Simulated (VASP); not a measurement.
Here is a VASP 6.6.1 calculation.

File INCAR:

```
SYSTEM = Ag
PREC = Accurate
ENCUT = 500
EDIFF = 1E-6
ISMEAR = 0
SIGMA = 0.05
LREAL = .False.
LASPH = .True.
NELM = 120
ALGO = Normal
ISIF = 2
LWAVE = .False.
LCHARG = .False.
GGA = PE
NBANDS = 12
GGA_COMPAT = .False.
```

The input KPOINTS:

```
Automatic mesh
0
Gamma
  8 8 8
  0 0 0
```

File POSCAR:

```
Ag
1.0
    0.0000000000      2.0670165304      2.0670165304
    2.0670165304      0.0000000000      2.0670165304
    2.0670165304      2.0670165304      0.0000000000
Ag
1
Direct
    0.0000000000      0.0000000000      0.0000000000
```

Potentials or basis: VASP PAW PBE potentials, release 64 (Ag).

The run is started by

```sh
$ cat potpaw_PBE.64/Ag/POTCAR > POTCAR
$ mpirun -np 1 vasp_std > vasp.out
```

**Question.** Predict the band gap on the k mesh.

**Answer.** Zero (an odd number of electrons rules out a gap without spin polarisation).

**Question.** What does it give for the pressure?

**Answer.** 1.3 GPa.

Run time: the PBE single point behind this needed 3.5 s (wall time) on one MPI rank of Intel Xeon 8481C. The host was shared, so the time is rough.
